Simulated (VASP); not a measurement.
# Ti3WN4 (P-6m2) in VASP: further runs, part 2 of 2

VASP 6.6.1. The steps go on from the part before.

**3. Single point, PBE, collinear spin**

This run uses another cell than the first one, of 12.66 Å³/atom.

The input, INCAR:

```
SYSTEM = Ti3WN4
PREC     = Accurate       ! precision mode
ENCUT    = 600            ! plane-wave cutoff, eV
EDIFF    = 1E-6           ! SCF threshold, eV
ISMEAR   = 0              ! smearing method
SIGMA    = 0.1            ! smearing width, eV
LREAL    = .FALSE.        ! projectors in reciprocal space
LASPH    = .TRUE.         ! aspherical terms in the spheres
NELM     = 200            ! most SCF steps
ALGO     = Normal         ! electronic algorithm
ISIF     = 2              ! what is computed and relaxed
LWAVE    = .FALSE.        ! write WAVECAR
LCHARG   = .FALSE.        ! write CHGCAR
ISPIN    = 2              ! spin polarisation
MAGMOM   = 1 1 1 0 0 0 0 0 ! initial moments
LORBIT   = 11             ! projections on sites
LMAXMIX  = 4              ! l up to which the mixer works
GGA      = PE             ! functional
NBANDS   = 49             ! bands
GGA_COMPAT= .FALSE.
```

The input, KPOINTS:

```
regular mesh
0
G
  6 6 2
  0 0 0
```

The input, POSCAR:

```
Ti3WN4
1.0
    3.1020941400      0.0000000000      0.0000000000
   -1.5510470700      2.6864923300      0.0000000000
    0.0000000000      0.0000000000     12.1507627400
Ti W N
3 1 4
Direct
    0.3333333300      0.6666666700      0.7500000000
    0.3333333300      0.6666666700      0.2500000000
    0.3333333300      0.6666666700      0.5000000000
    0.3333333300      0.6666666700      0.0000000000
    0.0000000000      0.0000000000      0.6250000000
    0.0000000000      0.0000000000      0.8750000000
    0.0000000000      0.0000000000      0.1250000000
    0.0000000000      0.0000000000      0.3750000000
```

Potentials or basis: VASP PAW PBE potentials, release 64 (Ti_sv, W_sv, N).

Run with:

```console
$ cat potpaw_PBE.64/Ti_sv/POTCAR potpaw_PBE.64/W_sv/POTCAR potpaw_PBE.64/N/POTCAR > POTCAR
$ mpirun -np 1 vasp_std > vasp.out
```

OUTCAR:

```text
SYSTEM = Ti3WN4
   PREC = Accurate
   ENCUT = 600
   EDIFF = 1E-6
   ISMEAR = 0
   LREAL = .FALSE.
   LASPH = .TRUE.
   NELM = 200
   ISIF = 2
   ISPIN = 2
   LORBIT = 11
   GGA = PE

 ion  position               nearest neighbor table
   1  0.333  0.667  0.750-   5 2.35   6 2.35   5 2.35   6 2.35   5 2.35   6 2.35   4 3.04
   2  0.333  0.667  0.250-   7 2.35   8 2.35   7 2.35   8 2.35   7 2.35   8 2.35   4 3.04
   3  0.333  0.667  0.500-   5 2.35   8 2.35   5 2.35   8 2.35   5 2.35   8 2.35
   4  0.333  0.667  0.000-   6 2.35   7 2.35   6 2.35   7 2.35   6 2.35   7 2.35   1 3.04   2 3.04

   5  0.000  0.000  0.625-   1 2.35   3 2.35   1 2.35   3 2.35   1 2.35   3 2.35
   6  0.000  0.000  0.875-   1 2.35   4 2.35   1 2.35   4 2.35   1 2.35   4 2.35
   7  0.000  0.000  0.125-   2 2.35   4 2.35   2 2.35   4 2.35   2 2.35   4 2.35
   8  0.000  0.000  0.375-   2 2.35   3 2.35   2 2.35   3 2.35   2 2.35   3 2.35

  LATTYP: Found a hexagonal cell.
 ALAT       =     3.1020941400
 C/A-ratio  =     3.9169548671

  Lattice vectors:

 A1 = (   3.1020941400,   0.0000000000,   0.0000000000)
 A2 = (  -1.5510470700,   2.6864923300,   0.0000000000)
 A3 = (   0.0000000000,   0.0000000000,  12.1507627400)

Analysis of symmetry for initial positions (statically):
=====================================================================
 Subroutine PRICEL returns:
 Original cell was already a primitive cell.

 Routine SETGRP: Setting up the symmetry group for a
 hexagonal supercell.

 Subroutine GETGRP returns: Found 12 space group operations
 (whereof 12 operations were pure point group operations)
 out of a pool of 24 trial point group operations.

The static configuration has the point symmetry D_3h.

Analysis of symmetry for dynamics (positions and initial velocities):
=====================================================================
 Subroutine PRICEL returns:
 Original cell was already a primitive cell.
[... 878 lines left out ...]
     46       9.9503      0.00000
     47      10.9689      0.00000
 Fermi energy:         7.7631179941

 spin component 2

 k-point     1 :       0.0000    0.0000    0.0000
  band No.  band energies     occupation
      1     -67.9829      1.00000
      2     -49.5415      1.00000
      3     -49.5412      1.00000
      4     -49.3010      1.00000
      5     -32.1374      1.00000
      6     -31.8367      1.00000
[... 689 lines left out ...]
     46      10.4996      0.00000
     47      11.3218      0.00000
 [bands above 47 left out]

------------------------ aborting loop because EDIFF is reached ----------------------------------------

  FORCE on cell =-STRESS in cart. coord.  units (eV):
  Direction    XX          YY          ZZ          XY          YZ          ZX
  --------------------------------------------------------------------------------------
  -------------------------------------------------------------------------------------
  Total      -23.1008585    -23.1008585    -33.8186037      0.0000000      0.0000000     -0.0000000
  in kB     -365.5060615   -365.5060615   -535.0842103      0.0000000      0.0000000     -0.0000000
  external PRESSURE =    -422.0321111 kB  Pullay stress =       0.0000000 kB

 VOLUME and BASIS-vectors are now :
 -----------------------------------------------------------------------------
  energy-cutoff  :      600.00
  volume of cell :      101.26
      direct lattice vectors                 reciprocal lattice vectors
     3.102094140  0.000000000  0.000000000     0.322362880  0.186116295  0.000000000
    -1.551047070  2.686492330  0.000000000     0.000000000  0.372232591  0.000000000
     0.000000000  0.000000000 12.150762740     0.000000000  0.000000000  0.082299360

 POSITION                                       TOTAL-FORCE (eV/Angst)
 -----------------------------------------------------------------------------------
     -0.00000      1.79099      9.11307         0.000000      0.000000     -1.136005
     -0.00000      1.79099      3.03769         0.000000      0.000000      1.136005
     -0.00000      1.79099      6.07538         0.000000     -0.000000      0.000000
     -0.00000      1.79099      0.00000        -0.000000      0.000000      0.000000
      0.00000      0.00000      7.59423        -0.000000      0.000000      0.209381
      0.00000      0.00000     10.63192        -0.000000      0.000000      1.412186
      0.00000      0.00000      1.51885        -0.000000      0.000000     -1.412186
      0.00000      0.00000      4.55654        -0.000000      0.000000     -0.209381
 -----------------------------------------------------------------------------------
    total drift:                                0.000098     -0.000057     -0.000000

  FREE ENERGIE OF THE ION-ELECTRON SYSTEM (eV)
  ---------------------------------------------------
  free  energy   TOTEN  =       -75.6366351113 eV

  energy  without entropy=      -75.6171038402  energy(sigma->0) =      -75.62686948

 total charge

# of ion       s       p       d       tot
------------------------------------------
    1        2.147   6.111   1.792  10.051
    2        2.147   6.111   1.792  10.051
    3        2.149   6.115   1.765  10.029
    4        2.282   6.238   3.076  11.596
    5        1.242   2.305   0.000   3.547
    6        1.238   2.314   0.000   3.551
    7        1.238   2.314   0.000   3.551
    8        1.242   2.305   0.000   3.547
--------------------------------------------------
tot         13.685  33.813   8.426  55.923

 magnetization (x)

# of ion       s       p       d       tot
------------------------------------------
    1        0.007   0.017   0.376   0.400
    2        0.007   0.017   0.376   0.400
    3        0.013   0.024   0.629   0.666
    4        0.002   0.003   0.048   0.053
    5       -0.003  -0.048   0.000  -0.051
    6       -0.001  -0.016   0.000  -0.017
    7       -0.001  -0.016   0.000  -0.017
    8       -0.003  -0.048   0.000  -0.051
--------------------------------------------------
tot          0.020  -0.066   1.430   1.384
```

OSZICAR:

```text
N       E                     dE             d eps       ncg     rms          rms(c)
DAV:   1     0.102078343148E+04    0.10208E+04   -0.37761E+04  2744   0.185E+03
DAV:   2     0.617933497427E+02   -0.95899E+03   -0.91758E+03  2745   0.572E+02
DAV:   3    -0.820194802585E+02   -0.14381E+03   -0.13862E+03  4062   0.192E+02
[... 11 lines left out ...]
DAV:  15    -0.756365546692E+02   -0.48663E-04   -0.39849E-04  4180   0.117E-01    0.627E-02
DAV:  16    -0.756366121238E+02   -0.57455E-04   -0.20820E-04  4104   0.563E-02    0.294E-02
DAV:  17    -0.756366316421E+02   -0.19518E-04   -0.56807E-05  4046   0.312E-02    0.128E-02
DAV:  18    -0.756366337121E+02   -0.20700E-05   -0.67999E-06  3648   0.140E-02    0.642E-03
DAV:  19    -0.756366350376E+02   -0.13256E-05   -0.34406E-06  3072   0.762E-03    0.366E-03
DAV:  20    -0.756366351113E+02   -0.73661E-07   -0.13417E-06  2336   0.593E-03
   1 F= -.75636635E+02 E0= -.75626869E+02  d E =-.195313E-01  mag=     1.9140
```

stdout:

```text
POSCAR found type information on POSCAR TiW N
 POSCAR found :  3 types and       8 ions
 scaLAPACK will be used
 LDA part: xc-table for (Slater+PW92), standard interpolation
 POSCAR, INCAR and KPOINTS ok, starting setup
 FFT: planning ... GRIDC
 FFT: planning ... GRID_SOFT
 FFT: planning ... GRID
 WAVECAR not read
 entering main loop
```

Run time: 4.7 min. Hardware: 1 thread of Oxide Virtual Turin-like, shared host; peak memory 0.36 GiB.

What came out:

```
Free energy                                           : -75.6366 eV
Pressure                                              : -42.2 GPa
Largest force                                         : 1.412 eV/Å
Net moment                                            : 1.91 μB per cell
Site moments                                          : Ti +0.40, +0.67 (each value once); W +0.05; N -0.05, -0.02 (each value once) μB
Valence electrons inside the program's atomic spheres : Ti 10.05, 10.03 (each value once); W 11.60; N 3.55
```

Forces in eV/Å, atoms in the order of the input:
```
Ti   0.000  0.000 -1.136
Ti   0.000  0.000  1.136
Ti   0.000  0.000  0.000
W    0.000  0.000  0.000
N    0.000  0.000  0.209
N    0.000  0.000  1.412
N    0.000  0.000 -1.412
N    0.000  0.000 -0.209
```

Stress tensor (GPa, compression positive):
```
-36.55   0.00   0.00
  0.00 -36.55   0.00
  0.00   0.00 -53.51
```

Levels at points of the mesh, in eV from the Fermi level:
Spin up:
| k point | band 33 | band 34 | band 35 | band 36 | band 37 | band 38 | band 39 | band 40 |
| --- | --- | --- | --- | --- | --- | --- | --- | --- |
| (0.00, 0.00, 0.00) | -1.51 | -0.23 | -0.23 | -0.04 | 0.43 | 0.49 | 0.49 | 0.58 |
| (0.50, 0.00, 0.00) | -1.56 | -0.93 | -0.55 | -0.20 | 1.44 | 1.51 | 1.53 | 1.92 |
| (0.00, 0.00, 0.50) | -1.12 | -0.70 | -0.20 | -0.20 | 0.19 | 0.19 | 1.04 | 1.19 |
| (0.50, 0.00, 0.50) | -1.66 | -1.05 | -0.51 | -0.19 | 1.65 | 1.67 | 1.70 | 1.75 |
Spin down:
```tsv
k point	band 32	band 33	band 34	band 35	band 36	band 37
(0.00, 0.00, 0.00)	-1.44	-1.44	-0.02	-0.02	0.38	0.76
(0.50, 0.00, 0.00)	-2.26	-1.59	-0.32	0.01	0.68	1.66
(0.00, 0.00, 0.50)	-1.43	-1.11	-0.21	-0.03	-0.03	0.68
(0.50, 0.00, 0.50)	-2.10	-1.67	-0.38	0.01	0.69	1.81
```

Caveat: the k points lie up to 0.39 Å⁻¹ apart; spin-orbit coupling is left out, which moves the levels of the heavy elements; forces of over 1 eV/Å act on the atoms, so gaps and moduli don't describe the material at rest.
